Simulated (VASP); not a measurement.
# ZnH20Cl2O10 in VASP: a series of runs, part 2 of 3

VASP 6.6.1. The steps go on from the part before.

### Step 3. Single point, PBE

Contents of INCAR:

```
PREC     = Accurate       # precision mode
ENCUT    = 520            # plane-wave cutoff, eV
EDIFF    = 1E-6           # SCF threshold, eV
ISMEAR   = -1             # smearing method
SIGMA    = 0.05           # smearing width, eV
LREAL    = Auto         
LASPH    = T              # aspherical terms in the spheres
NELM     = 120            # most SCF steps
ALGO     = Normal         # electronic algorithm
ISIF     = 2              # what is computed and relaxed
LWAVE    = F              # write WAVECAR
LCHARG   = F              # write CHGCAR
GGA      = PE             # functional
NBANDS   = 75             # bands
GGA_COMPAT= F
```

Contents of KPOINTS:

```
regular mesh
0
Gamma
  1 1 1
```

Contents of POSCAR:

```
ZnH20Cl2O10
1.0
    6.9062330000      0.0000000000      0.0000000000
    0.0000000000      6.9062330000      0.0000000000
    0.0000000000      0.0000000000      6.9062330000
O H Zn Cl
10 20 1 2
Direct
    0.8783370037      0.0528073698      0.9888603527
    0.5503144768      0.3301799983      0.8063730256
   -0.0679820678      0.2037434879      0.3856226687
    0.7757774752      0.7524217616      0.4818835391
    0.4147123330      0.5652430203      0.5452321113
    0.0669540110      0.7651493948      0.1697596939
    0.6260721293      0.2888694893      0.1856294162
    0.1001124636      0.8512744936      0.7404036325
    0.1368908347      0.3097202194      0.6833971573
    0.9875137430      0.4472626394      0.0248760793
    0.7914444821     -0.0580634913      0.9748440286
    0.9782033129      0.0499548741      0.8827967432
    0.5033279358      0.4221259260      0.7084469927
    0.6771274586      0.2730287264      0.7695801749
   -0.0590481092      0.1720619620      0.2395806802
   -0.0016651625      0.3402578511      0.3647140199
    0.6487617779      0.8436002666      0.4994329036
    0.8574283549      0.8311477473      0.3982634238
    0.5298546979      0.5535868830      0.4510273546
    0.4185928856      0.7057537734      0.5985607494
    0.0146968688      0.8694899231      0.0785811889
    0.1676311819      0.8278463817      0.2459372570
    0.6947781808      0.2490503868      0.2968477895
    0.4935396764      0.2495716551      0.1942013830
    0.1920583913      0.9148402610      0.6372793967
   -0.0175928035      0.7914010431      0.6805446616
    0.2282865348      0.4087611872      0.6501663063
    0.1827914002      0.1762031487      0.6347744132
    1.0206866754      0.3873747092     -0.1007061302
    1.0666451595      0.5669516218      0.0432507852
    0.6878568968      0.5258148690      0.0297122903
    0.5308537954      0.7809032797      1.0557998840
    0.3848697257      0.0041556663      0.4614382399
```

Potentials or basis: VASP PAW PBE potentials, release 64 (O, H, Zn, Cl).

Started as:

```
> cat potpaw_PBE.64/O/POTCAR potpaw_PBE.64/H/POTCAR potpaw_PBE.64/Zn/POTCAR potpaw_PBE.64/Cl/POTCAR > POTCAR
> mpirun -np 1 vasp_gam > vasp.out
```

OUTCAR:

```text
PREC = Accurate
   ENCUT = 520
   EDIFF = 1E-6
   ISMEAR = -1
   LREAL = Auto
   LASPH = T
   NELM = 120
   ISIF = 2
   GGA = PE

 ion  position               nearest neighbor table
   1  0.878  0.053  0.989-  11 0.98  12 1.01
   2  0.550  0.330  0.806-  13 0.98  14 0.99  31 2.26
   3  0.932  0.204  0.386-  15 1.03  16 1.06
   4  0.776  0.752  0.482-  18 0.97  17 1.09
   5  0.415  0.565  0.545-  19 1.03  20 1.04
   6  0.067  0.765  0.170-  22 0.97  21 1.02
   7  0.626  0.289  0.186-  23 0.94  24 0.96  31 2.00
   8  0.100  0.851  0.740-  26 1.00  25 1.05
   9  0.137  0.310  0.683-  27 0.96  28 1.03
  10  0.988  0.447  0.025-  29 0.99  30 1.00  31 2.14
  11  0.791  0.942  0.975-   1 0.98
  12  0.978  0.050  0.883-   1 1.01
  13  0.503  0.422  0.708-   2 0.98
  14  0.677  0.273  0.770-   2 0.99
  15  0.941  0.172  0.240-   3 1.03
  16  0.998  0.340  0.365-   3 1.06
[... 12 lines left out ...]
  29  0.021  0.387  0.899-  10 0.99
  30  0.067  0.567  0.043-  10 1.00
  31  0.688  0.526  0.030-   7 2.00  32 2.08  10 2.14   2 2.26
  32  0.531  0.781  0.056-  31 2.08
  33  0.385  0.004  0.461-

  LATTYP: Found a simple cubic cell.
 ALAT       =     6.9062330000

  Lattice vectors:

 A1 = (   6.9062330000,   0.0000000000,   0.0000000000)
 A2 = (   0.0000000000,   6.9062330000,   0.0000000000)
 A3 = (   0.0000000000,   0.0000000000,   6.9062330000)

Analysis of symmetry for initial positions (statically):
=====================================================================
 Subroutine PRICEL returns:
 Original cell was already a primitive cell.

 Routine SETGRP: Setting up the symmetry group for a
 simple cubic supercell.

 Subroutine GETGRP returns: Found  1 space group operations
 (whereof  1 operations were pure point group operations)
[... 172 lines left out ...]
   IMIX   =      4    mixing-type and parameters
     AMIX     =   0.40;   BMIX     =  1.00
     AMIX_MAG =   1.60;   BMIX_MAG =  1.00
  volume/ion in A,a.u.               =       9.98        67.36
  Fermi-wavevector in a.u.,A,eV,Ry     =   1.121852  2.119993 17.123638  1.258552
  Thomas-Fermi vector in A             =   2.258508
   LORBIT       =      0    0 simple, 1 ext, 2 COOP (PROOUT), +10 PAW based schemes
   GGA     = PE    functional components
   LHFCALC =     F    Hartree Fock is set to
   AEXX    =    0.0000 exact exchange contribution
   IVDW    =     0    specifies the selected vdW correction
   LEPSILON=     F    determine dielectric tensor
   LRPA    =     F    only Hartree local field effects (RPA)
 non-spin polarized calculation
  energy-cutoff  :      520.00
  volume of cell :      329.40
 maximum number of plane-waves:      4415
 NGX is ok and might be reduce to    50

 number of electron     106.0000008 magnetization

 Free energy of the ion-electron system (eV)
  ---------------------------------------------------
  ext. energy  EPLUGINS =         0.00000000
  ---------------------------------------------------
  free energy    TOTEN  =      -151.63401126 eV

  energy without entropy =     -151.63401126  energy(sigma->0) =     -151.63401126

 E-fermi :  -0.9038     XC(G=0):  -7.7010

 val. band max:       -2.1448126806   @ k =   0.0000   0.0000   0.0000
 cond. band min:       1.7564988503   @ k =   0.0000   0.0000   0.0000
 fundamental gap:      3.9013115310
 Fermi energy:        -0.9038071766

 k-point     1 :       0.0000    0.0000    0.0000
  band No.  band energies     occupation
      1     -22.3373      2.00000
      2     -21.6629      2.00000
      3     -21.5326      2.00000
      4     -21.2287      2.00000
      5     -20.9334      2.00000
      6     -20.5623      2.00000
[... 57 lines left out ...]
     64       6.8215      0.00000
     65       7.0587      0.00000
 [bands above 65 left out]

------------------------ aborting loop because EDIFF is reached ----------------------------------------

  FORCE on cell =-STRESS in cart. coord.  units (eV):
  Direction    XX          YY          ZZ          XY          YZ          ZX
  --------------------------------------------------------------------------------------
  -------------------------------------------------------------------------------------
  Total       -0.7112196      0.4514392      3.5096134      0.3289723     -1.4589250      3.3663523
  in kB       -3.4593192      2.1957664     17.0704976      1.6000967     -7.0961024     16.3736864
  external PRESSURE =       5.2689816 kB  Pullay stress =       0.0000000 kB

 VOLUME and BASIS-vectors are now :
 -----------------------------------------------------------------------------
  energy-cutoff  :      520.00
  volume of cell :      329.40
      direct lattice vectors                 reciprocal lattice vectors
     6.906233000  0.000000000  0.000000000     0.144796737  0.000000000  0.000000000
     0.000000000  6.906233000  0.000000000     0.000000000  0.144796737  0.000000000
     0.000000000  0.000000000  6.906233000     0.000000000  0.000000000  0.144796737

 POSITION                                       TOTAL-FORCE (eV/Angst)
 -----------------------------------------------------------------------------------
      6.06600      0.36470      6.82930         1.020203      0.611822     -0.415377
      3.80060      2.28030      5.56900         1.748953     -0.267976      1.404091
      6.43673      1.40710      2.66320         1.228915      2.411529     -3.085727
      5.35770      5.19640      3.32800        -2.436391      1.463044      0.866449
      2.86410      3.90370      3.76550         1.486274      1.321077     -0.248438
      0.46240      5.28430      1.17240        -0.521708      0.804319     -0.356009
[... 25 lines left out ...]
      3.66620      5.39310      0.38537        -0.209240      0.639195     -0.435523
      2.65800      0.02870      3.18680         0.119799      0.097702     -0.112339
 -----------------------------------------------------------------------------------
    total drift:                                0.012887     -0.002160      0.000534

  FREE ENERGIE OF THE ION-ELECTRON SYSTEM (eV)
  ---------------------------------------------------
  free  energy   TOTEN  =      -151.6340112590 eV

  energy  without entropy=     -151.6340112589  energy(sigma->0) =     -151.63401126
```

OSZICAR:

```text
N       E                     dE             d eps       ncg     rms          rms(c)
DAV:   1     0.114130507486E+04    0.11413E+04   -0.56579E+04   150   0.144E+03
DAV:   2    -0.145307717865E+02   -0.11558E+04   -0.10942E+04   174   0.360E+02
DAV:   3    -0.161241459164E+03   -0.14671E+03   -0.14471E+03   169   0.149E+02
DAV:   4    -0.166272937358E+03   -0.50315E+01   -0.49959E+01   172   0.303E+01
DAV:   5    -0.166359258570E+03   -0.86321E-01   -0.86078E-01   188   0.399E+00    0.242E+01
DAV:   6    -0.151740007204E+03    0.14619E+02   -0.44919E+01   204   0.414E+01    0.104E+01
DAV:   7    -0.151751871623E+03   -0.11864E-01   -0.51243E+00   172   0.844E+00    0.699E+00
DAV:   8    -0.151660289568E+03    0.91582E-01   -0.95004E-01   204   0.607E+00    0.139E+00
DAV:   9    -0.151625426204E+03    0.34863E-01   -0.19292E-01   228   0.553E+00    0.575E-01
DAV:  10    -0.151631581885E+03   -0.61557E-02   -0.48908E-02   180   0.818E-01    0.273E-01
DAV:  11    -0.151632990095E+03   -0.14082E-02   -0.21421E-03   196   0.313E-01    0.145E-01
DAV:  12    -0.151633956319E+03   -0.96622E-03   -0.15210E-03   180   0.274E-01    0.443E-02
DAV:  13    -0.151633996278E+03   -0.39959E-04   -0.27908E-04   220   0.165E-01    0.275E-02
DAV:  14    -0.151634010152E+03   -0.13874E-04   -0.80553E-05   204   0.684E-02    0.135E-02
DAV:  15    -0.151634010903E+03   -0.75035E-06   -0.14651E-05   188   0.200E-02    0.677E-03
DAV:  16    -0.151634011259E+03   -0.35644E-06   -0.97141E-06   204   0.177E-02
   1 F= -.15163401E+03 E0= -.15163401E+03  d E =-.464156E-10
```

stdout:

```text
POSCAR found type information on POSCAR O H ZnCl
 POSCAR found :  4 types and      33 ions
 scaLAPACK will be used
 LDA part: xc-table for (Slater+PW92), standard interpolation
 POSCAR, INCAR and KPOINTS ok, starting setup
 FFT: planning ... GRIDC
 FFT: planning ... GRID_SOFT
 FFT: planning ... GRID
 WAVECAR not read
 entering main loop
```

It took 69 s on 1 thread of Intel Xeon (Emerald Rapids), shared host; peak memory 0.38 GiB.

What came out:

- Free energy: -151.6340 eV
- Pressure: 0.5 GPa
- Largest force: 4.105 eV/Å
- Band gap on the k mesh: 3.90 eV

Forces in eV/Å, atoms in the order of the input:
```
O    1.020  0.612 -0.415
O    1.749 -0.268  1.404
O    1.229  2.412 -3.086
O   -2.436  1.463  0.866
O    1.486  1.321 -0.248
O   -0.522  0.804 -0.356
O   -1.032  1.396 -1.489
O    0.265  0.356 -0.601
O   -0.866 -1.901  0.602
O   -1.177  0.089 -0.197
H   -0.501  0.113 -0.297
H   -0.690 -0.649  0.265
H    0.015  0.356 -0.878
H   -0.984  0.122 -0.187
H   -0.261 -0.388  1.540
H   -1.173 -2.427  1.185
H    2.331 -1.396 -0.464
H    0.203 -0.118 -0.378
H   -1.546  0.591  1.290
H   -0.134 -1.890 -1.083
H    0.704 -0.608  1.032
H    0.412  0.095  0.070
H    1.411 -0.691  1.926
H   -0.799 -0.465  0.156
H   -1.329 -1.186  0.818
H    0.870  0.616 -0.365
H    0.767  0.236 -0.556
H   -0.179  2.286  0.374
H    0.541 -0.251 -0.458
H   -0.085  0.314  0.358
Zn   0.799 -1.681 -0.279
Cl  -0.209  0.639 -0.436
Cl   0.120  0.098 -0.112
```

Levels at points of the mesh, in eV from the valence-band top:
| k point | band 51 | band 52 | band 53 | band 54 | band 55 | band 56 |
| --- | --- | --- | --- | --- | --- | --- |
| (0.00, 0.00, 0.00) | -0.25 | -0.14 | 0.00 | 3.90 | 6.04 | 6.78 |

Caveat: the k points lie up to 0.91 Å⁻¹ apart; the atoms stand as in a frame of molecular dynamics.

### Step 4. Single point, PBE

Contents of INCAR:

```
ALGO     = Normal         # electronic algorithm
EDIFF    = 1E-6           # SCF threshold, eV
ENCUT    = 520            # plane-wave cutoff, eV
GGA      = PE             # functional
GGA_COMPAT= False        
ISIF     = 2              # what is computed and relaxed
ISMEAR   = -1             # smearing method
LASPH    = True           # aspherical terms in the spheres
LCHARG   = False          # write CHGCAR
LREAL    = Auto         
LWAVE    = False          # write WAVECAR
NBANDS   = 75             # bands
NELM     = 120            # most SCF steps
PREC     = Accurate       # precision mode
SIGMA    = 0.05           # smearing width, eV
```

Contents of KPOINTS:

```
k-points
0
Gamma
  1 1 1
```

Contents of POSCAR:

```
ZnH20Cl2O10
1.0
    6.9062330000      0.0000000000      0.0000000000
    0.0000000000      6.9062330000      0.0000000000
    0.0000000000      0.0000000000      6.9062330000
O H Zn Cl
10 20 1 2
Direct
    0.9394122672      0.0021719510      0.9154194479
    0.6545536474      0.3874471076      0.7915747992
   -0.0209665674      0.1647931658      0.4115702439
    0.7020324973      0.7397375675      0.4630165243
    0.3706362065      0.5416701116      0.5322004051
    0.1839063350      0.8330156252      0.1692094663
    0.7077230091      0.2399861111      0.2050176992
    0.0581214100      0.8109486025      0.6163707480
    0.0544435729      0.3628751014      0.7465574938
    1.0199337323      0.4903251889      0.0760182867
    0.8511441766     -0.1036310243      0.9664747772
    0.9737870124     -0.0799422782      0.7869123443
    0.5522692327      0.4604536221      0.7031039932
    0.6134458539      0.2492531022      0.7638607038
    0.1186754052      0.1542374837      0.4002905781
   -0.0631892958      0.2691626535      0.4812753928
    0.6326024622      0.7422715104      0.5771887511
    0.6769826619      0.8431079577      0.3681891416
    0.3136442110      0.4627848496      0.4271358930
    0.2750848400      0.6361065432      0.5936521400
    0.1164600152      0.9175479599      0.0710227993
    0.3119645688      0.8206065448      0.1148093324
    0.8392853239      0.1902194728      0.2733038402
    0.5860358317      0.1747696610      0.2348892660
    0.1544836382      0.8734573537      0.5540647123
   -0.0413539479      0.7606317366      0.5280012997
    0.1913488873      0.3755158565      0.6930695793
    0.0381973791      0.2459227773      0.8301196904
    1.0589419731      0.4945677332     -0.0576725402
    1.0946778077      0.6083779681      0.1028780813
    0.7391439009      0.4776844338      0.0678807101
    0.5732358002      0.7514516235      1.0332115931
    0.3731122306      0.0794934083      0.5149985528
```

Started as:

```
> cat potpaw_PBE.64/O/POTCAR potpaw_PBE.64/H/POTCAR potpaw_PBE.64/Zn/POTCAR potpaw_PBE.64/Cl/POTCAR > POTCAR
> mpirun -np 1 vasp_gam > vasp.out
```

Wall time 72 s (1 thread of Intel Xeon (Emerald Rapids), shared host); peak memory 0.38 GiB.

The run converged. Its results:

- Free energy: -151.6307 eV
- Pressure: 3.6 GPa
- Largest force: 5.393 eV/Å
- Band gap on the k mesh: 3.71 eV

Forces in eV/Å, atoms in the order of the input:
```
O   -0.291 -2.361 -1.100
O   -2.232 -0.491 -1.770
O   -0.917 -2.684 -2.772
O    3.043 -0.431 -2.935
O   -0.791  0.290  1.067
O   -1.280  0.063 -0.404
O    0.066  0.104 -0.314
O   -3.060 -3.382  2.879
O    1.373  0.223 -0.458
O    0.223  0.348  1.415
H    0.135  1.520  0.083
H    0.300  1.346  0.874
H    1.305 -0.937  1.148
H    0.545  1.103  0.328
H    1.016  0.013  0.284
H   -0.328  2.778  2.588
H   -1.787  0.807  1.691
H   -0.589 -0.384  1.134
H    0.128  0.648  0.757
H    0.388 -1.051 -1.257
H   -0.166 -0.212  0.369
H    0.854 -0.089  0.111
H   -0.591 -0.250  0.067
H    0.128 -0.082  0.490
H    3.406  2.911 -2.588
H   -0.450  0.234 -0.174
H   -1.274 -0.773  0.658
H    0.361  0.179 -0.835
H   -0.083 -1.394 -2.406
H    0.099  1.587  1.790
Zn  -0.909  0.084 -0.342
Cl   0.510  0.008 -0.370
Cl   0.868  0.274 -0.007
```

Stress tensor (GPa, compression positive):
```
 4.53  0.32 -2.08
 0.32  2.70  1.06
-2.08  1.06  3.51
```

Levels at points of the mesh, in eV from the valence-band top:
| k point | band 49 | band 50 | band 51 | band 52 | band 53 | band 54 | band 55 | band 56 | band 57 | band 58 |
| --- | --- | --- | --- | --- | --- | --- | --- | --- | --- | --- |
| (0.00, 0.00, 0.00) | -0.92 | -0.70 | -0.32 | -0.23 | 0.00 | 3.71 | 6.20 | 6.69 | 6.86 | 6.93 |

Caveat: the k points lie up to 0.91 Å⁻¹ apart.

[end of part 2 of 3]
